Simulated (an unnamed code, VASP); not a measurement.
## GaN in VASP and in the unnamed code

The input POSCAR:

```
GaN
1.0
    3.1223841030      0.0320866295     -0.1021564511
   -1.5334042153      2.7180118590      0.0718805128
   -0.1659560637      0.0390218438      5.1080773842
Ga N
2 2
Direct
    0.4183039387      0.7948979224     -0.0947350459
    0.6446648596      0.2593169498      0.5519597378
    0.2760056788      0.6913723666      0.4118282523
    0.6610255229      0.2544127613      0.8809470558
```

INCAR.step1

```
SYSTEM = GaN
PREC = Accurate
ENCUT = 520
ISMEAR = 0
SIGMA = 0.05
LREAL = .FALSE.
LASPH = .TRUE.
NELM = 60
NBANDS = 26
GGA = PE
ALGO = Normal
EDIFF = 1E-4
LWAVE = .TRUE.
LCHARG = .FALSE.
```

Contents of INCAR.step2:

```
SYSTEM = GaN
PREC = Accurate
ENCUT = 520
EDIFF = 1E-6
ISMEAR = 0
SIGMA = 0.05
LREAL = .FALSE.
LASPH = .TRUE.
NELM = 60
ALGO = Normal
ISIF = 2
LWAVE = .FALSE.
LCHARG = .FALSE.
METAGGA = R2SCAN
LMIXTAU = .TRUE.
NBANDS = 26
ISTART = 1
```

Contents of KPOINTS:

```
regular mesh
0
G
  12 12 6
  0 0 0
```

Input for the unnamed code:

```yaml
crystal:
  lattice:
    - [3.122384103, 0.0320866295, -0.1021564511]
    - [-1.5334042153, 2.718011859, 0.0718805128]
    - [-0.1659560637, 0.0390218438, 5.1080773842]
  atoms:
    - { symbol: Ga, position: [0.4183039387, 0.7948979224, -0.0947350459] }
    - { symbol: Ga, position: [0.6446648596, 0.2593169498, 0.5519597378] }
    - { symbol: "N", position: [0.2760056788, 0.6913723666, 0.4118282523] }
    - { symbol: "N", position: [0.6610255229, 0.2544127613, 0.8809470558] }
basis:
  ecutwfc: 500
kpoints:
  mp_grid: { grid: [12, 12, 6] }
hamiltonian:
  xc: r2scan
scf:
  occupations: { method: gaussian, width: 0.05 }
output:
  forces: true
  stress: true
  eigenvalues: true
  write_density: true
  write_potential: true
  elf: true
  volumetric_format: npy
```

Change from the starting cell: all atoms moved at random (sigma 0.3 Å a component), cell strained at random (sigma 0.03).

Alike in both runs: task single point; functional r2SCAN; k mesh 12 × 12 × 6; occupations gaussian, width 0.05 eV; no spin polarisation.

```csv
,VASP,unnamed code
version,VASP 6.6.1,unnamed code
potentials or method,"VASP PAW PBE potentials, release 64 (Ga_d, N), cutoff 520 eV","scalar-relativistic, plane waves, PAW"
valence electrons in the cell,36,36
```

The unnamed code gave:

| Item | Value |
| --- | --- |
| gap on the k mesh at the Fermi level (eV) | 0.46 |
| least direct gap on the mesh (eV) | 0.52 |
| pressure (GPa) | 112.4 |
| traceless stress, the component that is largest in VASP (GPa) | 164.33 |
| rms of the force components (eV/Å) | 23.606 |

Problem. Estimate VASP's values.

Solution. gap on the k mesh at the Fermi level (eV): 0.52; least direct gap on the mesh (eV): 0.58; pressure (GPa): 115.9; traceless stress, the component that is largest in VASP (GPa): 169.94; rms of the force components (eV/Å): 24.358.

VASP's potentials were made for PBE, not for r2SCAN. Atom by atom the forces differ by 0.757 eV/Å (rms over components). Both programs put the cell under a high pressure, so it lies far from rest at this level.

Noted on VASP's run: the cell as given lies far from equilibrium.

Run times:

|  | VASP | unnamed code |
| --- | --- | --- |
| wall time | not given | 25 s |
| run on | 1 core | 2 threads |
| processor | AMD EPYC 9R45 (Zen 5) | Intel Xeon 6975P-C (Granite Rapids) |
| launch command | `mpirun -np 1 vasp_std > vasp.out` | `dft run input.yaml --threads 2 --pin off --max-ram 5120MiB --backend cpu --events-out ev --progress --plain --runs-dir out` |

Each run was timed once on a host shared with other jobs, which can slow it. A time includes anything else that the run computed. The unnamed code was a development build.
